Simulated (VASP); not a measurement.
# Dy (Pm-3m) in VASP: notebook, part 2 of 2

VASP 6.6.1.

## 3. Electric field gradients, PBE, collinear spin, ferromagnetic start (37.35 Å³/atom)

This run uses another cell than the first one, of 37.35 Å³/atom.

INCAR reads:

```
SYSTEM = Dy
PREC = Accurate
ENCUT = 520
EDIFF = 1E-8
ISMEAR = -1
SIGMA = 0.03
LREAL = .FALSE.
LASPH = .TRUE.
NELM = 150
ALGO = Normal
ISIF = 2
LWAVE = .FALSE.
LCHARG = .FALSE.
ISPIN = 2
MAGMOM = 5
LORBIT = 11
LMAXMIX = 6
GGA = PE
LEFG = .TRUE.
NBANDS = 20
```

KPOINTS reads:

```
Automatic mesh
0
G
  11 11 11
  0 0 0
```

POSCAR reads:

```
Dy
1.0
    3.3426371432      0.0000000000      0.0000000000
    0.0000000000      3.3426371432      0.0000000000
    0.0000000000      0.0000000000      3.3426371432
Dy
1
Direct
    0.0000000000      0.0000000000      0.0000000000
```

Potentials or basis: VASP PAW PBE potentials, release 64 (Dy).

Run with:

```sh
$ cat potpaw_PBE.64/Dy/POTCAR > POTCAR
$ mpirun -np 1 vasp_std > vasp.out
```

OUTCAR:

```text
SYSTEM = Dy
   PREC = Accurate
   ENCUT = 520
   EDIFF = 1E-8
   ISMEAR = -1
   LREAL = .FALSE.
   LASPH = .TRUE.
   NELM = 150
   ISIF = 2
   ISPIN = 2
   LORBIT = 11
   GGA = PE

 ion  position               nearest neighbor table
   1  0.000  0.000  0.000-

  LATTYP: Found a simple cubic cell.
 ALAT       =     3.3426371432

  Lattice vectors:

 A1 = (   3.3426371432,   0.0000000000,   0.0000000000)
 A2 = (   0.0000000000,   3.3426371432,   0.0000000000)
 A3 = (   0.0000000000,   0.0000000000,   3.3426371432)

Analysis of symmetry for initial positions (statically):
=====================================================================
 Subroutine PRICEL returns:
 Original cell was already a primitive cell.

 Routine SETGRP: Setting up the symmetry group for a
 simple cubic supercell.

 Subroutine GETGRP returns: Found 48 space group operations
 (whereof 48 operations were pure point group operations)
 out of a pool of 48 trial point group operations.

The static configuration has the point symmetry O_h .

Analysis of symmetry for dynamics (positions and initial velocities):
=====================================================================
 Subroutine PRICEL returns:
 Original cell was already a primitive cell.

 Routine SETGRP: Setting up the symmetry group for a
 simple cubic supercell.

 Subroutine GETGRP returns: Found 48 space group operations
 (whereof 48 operations were pure point group operations)
 out of a pool of 48 trial point group operations.

The dynamic configuration has the point symmetry O_h .

Analysis of structural, dynamic, and magnetic symmetry:
=====================================================================
 Subroutine PRICEL returns:
 Original cell was already a primitive cell.

 Routine SETGRP: Setting up the symmetry group for a
 simple cubic supercell.

 Subroutine GETGRP returns: Found 48 space group operations
 (whereof 48 operations were pure point group operations)
 out of a pool of 48 trial point group operations.

The overall configuration has the point symmetry O_h .

 Subroutine INISYM returns: Found 48 space group operations
 (whereof 48 operations are pure point group operations),
 and found     1 'primitive' translations

----------------------------------------------------------------------------------------

                                     Primitive cell

  volume of cell :      37.3480

  direct lattice vectors                    reciprocal lattice vectors
     3.342637143  0.000000000  0.000000000     0.299164988  0.000000000  0.000000000
     0.000000000  3.342637143  0.000000000     0.000000000  0.299164988  0.000000000
     0.000000000  0.000000000  3.342637143     0.000000000  0.000000000  0.299164988

  length of vectors
     3.342637143  3.342637143  3.342637143     0.299164988  0.299164988  0.299164988

  position of ions in fractional coordinates (direct lattice)
     0.000000000  0.000000000  0.000000000

  ion indices of the primitive-cell ions
   primitive index   ion index
                 1           1

[... 85 lines left out ...]
   EFERMI =   0.00;   METHOD = LEGACY
   ISMEAR =    -1;   SIGMA  =   0.03  broadening in eV -4-tet -1-fermi 0-gaus
   EFERMI_NEDOS =   21; number of points for ismear=-14 and -15
   IALGO  =     38    algorithm
   IMIX   =      4    mixing-type and parameters
     AMIX     =   0.40;   BMIX     =  1.00
     AMIX_MAG =   1.60;   BMIX_MAG =  1.00
  volume/ion in A,a.u.               =      37.35       252.04
  Fermi-wavevector in a.u.,A,eV,Ry     =   1.329420  2.512240 24.046365  1.767358
  Thomas-Fermi vector in A             =   2.458584
   LORBIT       =     11    0 simple, 1 ext, 2 COOP (PROOUT), +10 PAW based schemes
   GGA     = PE    functional components
   LHFCALC =     F    Hartree Fock is set to
   AEXX    =    0.0000 exact exchange contribution
   IVDW    =     0    specifies the selected vdW correction
   LEPSILON=     F    determine dielectric tensor
   LRPA    =     F    only Hartree local field effects (RPA)
 spin polarized calculation
  energy-cutoff  :      520.00
  volume of cell :       37.35
 maximum number of plane-waves:      1021
 NGX is ok and might be reduce to    28
   NGX = 13   NGY = 13   NGZ = 13

 number of electron      19.9999998 magnetization       4.6105993

 Free energy of the ion-electron system (eV)
  ---------------------------------------------------
  ext. energy  EPLUGINS =         0.00000000
  ---------------------------------------------------
  free energy    TOTEN  =        -7.33222309 eV

  energy without entropy =       -7.30989543  energy(sigma->0) =       -7.32105926

 E-fermi :   2.0240     XC(G=0):  -9.3396

 val. band max:        2.0239890412   @ k =   0.1818   0.0909   0.0909
 cond. band min:       2.0277155351   @ k =   0.4545   0.3636   0.1818
 fundamental gap:      0.0037264939
 Fermi energy:         2.0240392246

 spin component 1

 k-point     1 :       0.0000    0.0000    0.0000
  band No.  band energies     occupation
      1     -45.1532      1.00000
      2     -20.7699      1.00000
      3     -20.7699      1.00000
      4     -20.7699      1.00000
      5      -2.5971      1.00000
      6      -1.2413      1.00000
[... 541 lines left out ...]
     19      13.4991      0.00000
     20      13.9437      0.00000

 [... further k-points ...]

 spin component 2

 k-point     1 :       0.0000    0.0000    0.0000
  band No.  band energies     occupation
      1     -43.1259      1.00000
      2     -19.2813      1.00000
      3     -19.2813      1.00000
      4     -19.2813      1.00000
      5      -2.3328      1.00000
      6       1.9027      0.98276
[... 541 lines left out ...]
     19      13.9318      0.00000
     20      14.2442      0.00000

 [... further k-points ...]
[... 5 lines left out ...]
  --------------------------------------------------------------------------------------
  -------------------------------------------------------------------------------------
  Total       -0.1518590     -0.1518590     -0.1518590     -0.0000000     -0.0000000      0.0000000
  in kB       -6.5145368     -6.5145368     -6.5145368     -0.0000000     -0.0000000      0.0000000
  external PRESSURE =      -6.5145368 kB  Pullay stress =       0.0000000 kB

 VOLUME and BASIS-vectors are now :
 -----------------------------------------------------------------------------
  energy-cutoff  :      520.00
  volume of cell :       37.35
      direct lattice vectors                 reciprocal lattice vectors
     3.342637143  0.000000000  0.000000000     0.299164988  0.000000000  0.000000000
     0.000000000  3.342637143  0.000000000     0.000000000  0.299164988  0.000000000
     0.000000000  0.000000000  3.342637143     0.000000000  0.000000000  0.299164988

 POSITION                                       TOTAL-FORCE (eV/Angst)
 -----------------------------------------------------------------------------------
      0.00000      0.00000      0.00000         0.000000      0.000000      0.000000
 -----------------------------------------------------------------------------------
    total drift:                               -0.000000      0.000000     -0.000000

  FREE ENERGIE OF THE ION-ELECTRON SYSTEM (eV)
  ---------------------------------------------------
  free  energy   TOTEN  =        -7.3322230867 eV

  energy  without entropy=       -7.3098954272  energy(sigma->0) =       -7.32105926

 Electric field gradients (V/A^2)
---------------------------------------------------------------------
 ion       V_xx      V_yy      V_zz      V_xy      V_xz      V_yz
---------------------------------------------------------------------
   1       0.000    -0.000     0.000    -0.000     0.000    -0.000
---------------------------------------------------------------------

 Electric field gradients after diagonalization (V/A^2)
 (convention: |V_zz| > |V_xx| > |V_yy|)
----------------------------------------------------------------------
 ion       V_xx      V_yy      V_zz     asymmetry (V_yy - V_xx)/ V_zz
----------------------------------------------------------------------
   1       0.000    -0.000     0.000      -0.972
----------------------------------------------------------------------

           NMR quadrupolar parameters

 Cq : quadrupolar parameter    Cq=e*Q*V_zz/h
 eta: asymmetry parameters     (V_yy - V_xx)/ V_zz
 Q  : nuclear electric quadrupole moment in mb (millibarn)
----------------------------------------------------------------------
 ion       Cq(MHz)       eta       Q (mb)
----------------------------------------------------------------------
   1       0.000      -0.972       1.000
----------------------------------------------------------------------

 total charge

# of ion       s       p       d       f       tot
--------------------------------------------------
    1        2.152   5.808   0.449   9.400  17.809

 magnetization (x)

# of ion       s       p       d       f       tot
--------------------------------------------------
    1        0.022  -0.058   0.075   4.425   4.464
```

stdout:

```text
POSCAR found type information on POSCAR Dy
 POSCAR found :  1 types and       1 ions
 scaLAPACK will be used
 LDA part: xc-table for (Slater+PW92), standard interpolation
 POSCAR, INCAR and KPOINTS ok, starting setup
 FFT: planning ... GRIDC
 FFT: planning ... GRID_SOFT
 FFT: planning ... GRID
 WAVECAR not read
 entering main loop
ion   1
```

It took 2.8 min on 1 thread of Intel Xeon Platinum 8124M at 3.00GHz (Skylake/Cascade Lake), shared host; peak memory 0.23 GiB.

What came out:

- Free energy: -7.3322 eV
- Pressure: -0.7 GPa
- Net moment: 4.61 μB per cell
- Site moments: Dy +4.46 μB
- Largest electric field gradient by atom: under 0.05 V/Å² on every atom
- Valence electrons inside the program's atomic spheres: Dy 17.81

Levels at points of the mesh, in eV from the Fermi level:
Spin up:
| k point | band 8 | band 9 | band 10 | band 11 | band 12 | band 13 | band 14 | band 15 | band 16 | band 17 |
| --- | --- | --- | --- | --- | --- | --- | --- | --- | --- | --- |
| (0.00, 0.00, 0.00) | -3.27 | -3.10 | -2.50 | -2.50 | -2.50 | -0.44 | -0.44 | 5.80 | 5.80 | 5.80 |
Spin down:
| k point | band 6 | band 7 | band 8 | band 9 | band 10 | band 11 |
| --- | --- | --- | --- | --- | --- | --- |
| (0.00, 0.00, 0.00) | -0.12 | -0.12 | -0.12 | 0.24 | 0.24 | 0.88 |

Caveat: the magnetic or orbital state may not be the lowest; spin-orbit coupling is left out, which moves the levels of the heavy elements; semilocal functionals describe open f shells poorly, which spoils levels, moments and volumes. The state reached can hang on the start; a lower one may exist.

## 4. Electric field gradients, PBE, collinear spin, ferromagnetic start (33.79 Å³/atom)

This run uses another cell than the first one, of 33.79 Å³/atom.

INCAR reads:

```
SYSTEM = Dy
  PREC = Accurate
  ENCUT = 520
  EDIFF = 1E-8
  ISMEAR = -1
  SIGMA = 0.03
  LREAL = .FALSE.
  LASPH = .TRUE.
  NELM = 150
  ALGO = Normal
  ISIF = 2
  LWAVE = .FALSE.
  LCHARG = .FALSE.
  ISPIN = 2
  MAGMOM = 5
  LORBIT = 11
  LMAXMIX = 6
  GGA = PE
  LEFG = .TRUE.
  NBANDS = 20
```

KPOINTS reads:

```
regular mesh
0
G
  11 11 11
  0 0 0
```

POSCAR reads:

```
Dy
1.0
    3.2329625223      0.0000000000      0.0000000000
    0.0000000000      3.2329625223      0.0000000000
    0.0000000000      0.0000000000      3.2329625223
Dy
1
Direct
    0.0000000000      0.0000000000      0.0000000000
```

Potentials or basis: VASP PAW PBE potentials, release 64 (Dy).

Run with:

```sh
$ cat potpaw_PBE.64/Dy/POTCAR > POTCAR
$ mpirun -np 1 vasp_std > vasp.out
```

OUTCAR:

```text
SYSTEM = Dy
   PREC = Accurate
   ENCUT = 520
   EDIFF = 1E-8
   ISMEAR = -1
   LREAL = .FALSE.
   LASPH = .TRUE.
   NELM = 150
   ISIF = 2
   ISPIN = 2
   LORBIT = 11
   GGA = PE

 ion  position               nearest neighbor table
   1  0.000  0.000  0.000-

  LATTYP: Found a simple cubic cell.
 ALAT       =     3.2329625223

  Lattice vectors:

 A1 = (   3.2329625223,   0.0000000000,   0.0000000000)
 A2 = (   0.0000000000,   3.2329625223,   0.0000000000)
 A3 = (   0.0000000000,   0.0000000000,   3.2329625223)

Analysis of symmetry for initial positions (statically):
=====================================================================
 Subroutine PRICEL returns:
 Original cell was already a primitive cell.

 Routine SETGRP: Setting up the symmetry group for a
 simple cubic supercell.

 Subroutine GETGRP returns: Found 48 space group operations
 (whereof 48 operations were pure point group operations)
 out of a pool of 48 trial point group operations.

The static configuration has the point symmetry O_h .

Analysis of symmetry for dynamics (positions and initial velocities):
=====================================================================
 Subroutine PRICEL returns:
 Original cell was already a primitive cell.

 Routine SETGRP: Setting up the symmetry group for a
 simple cubic supercell.

 Subroutine GETGRP returns: Found 48 space group operations
 (whereof 48 operations were pure point group operations)
 out of a pool of 48 trial point group operations.

The dynamic configuration has the point symmetry O_h .

Analysis of structural, dynamic, and magnetic symmetry:
[... 717 lines left out ...]
 [... further k-points ...]

 spin component 2

 k-point     1 :       0.0000    0.0000    0.0000
  band No.  band energies     occupation
      1     -42.6877      1.00000
      2     -18.7233      1.00000
      3     -18.7233      1.00000
      4     -18.7233      1.00000
      5      -2.0611      1.00000
      6       2.2776      0.98990
[... 541 lines left out ...]
     19      15.3027      0.00000
     20      15.4422      0.00000

 [... further k-points ...]
[... 5 lines left out ...]
  --------------------------------------------------------------------------------------
  -------------------------------------------------------------------------------------
  Total        0.1760010      0.1760010      0.1760010      0.0000000     -0.0000000      0.0000000
  in kB        8.3449485      8.3449485      8.3449485      0.0000000     -0.0000000      0.0000000
  external PRESSURE =       8.3449485 kB  Pullay stress =       0.0000000 kB

 VOLUME and BASIS-vectors are now :
 -----------------------------------------------------------------------------
  energy-cutoff  :      520.00
  volume of cell :       33.79
      direct lattice vectors                 reciprocal lattice vectors
     3.232962522  0.000000000  0.000000000     0.309313824  0.000000000  0.000000000
     0.000000000  3.232962522  0.000000000     0.000000000  0.309313824  0.000000000
     0.000000000  0.000000000  3.232962522     0.000000000  0.000000000  0.309313824

 POSITION                                       TOTAL-FORCE (eV/Angst)
 -----------------------------------------------------------------------------------
      0.00000      0.00000      0.00000         0.000000      0.000000      0.000000
 -----------------------------------------------------------------------------------
    total drift:                                0.000000      0.000000      0.000000

  FREE ENERGIE OF THE ION-ELECTRON SYSTEM (eV)
  ---------------------------------------------------
  free  energy   TOTEN  =        -7.3300303569 eV

  energy  without entropy=       -7.3099104615  energy(sigma->0) =       -7.31997041

 Electric field gradients (V/A^2)
---------------------------------------------------------------------
 ion       V_xx      V_yy      V_zz      V_xy      V_xz      V_yz
---------------------------------------------------------------------
   1      -0.000    -0.000    -0.000     0.000     0.000     0.000
---------------------------------------------------------------------

 Electric field gradients after diagonalization (V/A^2)
 (convention: |V_zz| > |V_xx| > |V_yy|)
----------------------------------------------------------------------
 ion       V_xx      V_yy      V_zz     asymmetry (V_yy - V_xx)/ V_zz
----------------------------------------------------------------------
   1      -0.000    -0.000    -0.000      -0.793
----------------------------------------------------------------------

           NMR quadrupolar parameters

 Cq : quadrupolar parameter    Cq=e*Q*V_zz/h
 eta: asymmetry parameters     (V_yy - V_xx)/ V_zz
 Q  : nuclear electric quadrupole moment in mb (millibarn)
----------------------------------------------------------------------
 ion       Cq(MHz)       eta       Q (mb)
----------------------------------------------------------------------
   1      -0.000      -0.793       1.000
----------------------------------------------------------------------

 total charge

# of ion       s       p       d       f       tot
--------------------------------------------------
    1        2.154   5.804   0.518   9.375  17.852

 magnetization (x)

# of ion       s       p       d       f       tot
--------------------------------------------------
    1        0.023  -0.059   0.095   4.444   4.504
```

stdout:

```text
POSCAR found type information on POSCAR Dy
 POSCAR found :  1 types and       1 ions
 scaLAPACK will be used
 LDA part: xc-table for (Slater+PW92), standard interpolation
 POSCAR, INCAR and KPOINTS ok, starting setup
 FFT: planning ... GRIDC
 FFT: planning ... GRID_SOFT
 FFT: planning ... GRID
 WAVECAR not read
 entering main loop
ion   1
```

Run time: 1.9 min. Hardware: 1 thread of Intel Xeon Platinum 8124M at 3.00GHz (Skylake/Cascade Lake), shared host; peak memory 0.2 GiB.

Results:

- Free energy: -7.3300 eV
- Pressure: 0.8 GPa
- Net moment: 4.65 μB per cell
- Site moments: Dy +4.50 μB
- Largest electric field gradient by atom: under 0.05 V/Å² on every atom
- Valence electrons inside the program's atomic spheres: Dy 17.85

Caveat: the magnetic or orbital state may not be the lowest; spin-orbit coupling is left out, which moves the levels of the heavy elements; semilocal functionals describe open f shells poorly, which spoils levels, moments and volumes.

## 5. Summary

```csv
task,cell,k mesh for the DOS,occupations for the DOS,gap on the mesh (eV),pressure (GPa),moment (μB)
single point,"a = 3.289 Å, 1 atom",17 × 17 × 17,tetrahedron,-,-,4.62
electric field gradients,"a = 3.343 Å, 1 atom",-,-,none,-0.7,4.61
electric field gradients,"a = 3.233 Å, 1 atom",-,-,none,0.8,4.65
```

Alike in all rows: level PBE; potentials or basis VASP PAW PBE potentials, release 64 (Dy); spin collinear, ferromagnetic start; k mesh 11 × 11 × 11; cutoff (eV) 520; smearing fermi-dirac 0.03 eV.

Caveats: the magnetic or orbital state may not be the lowest; spin-orbit coupling is left out, which moves the levels of the heavy elements; semilocal functionals describe open f shells poorly, which spoils levels, moments and volumes.

Total energies depend on the potentials used, so only differences within one code and one set of settings carry meaning.
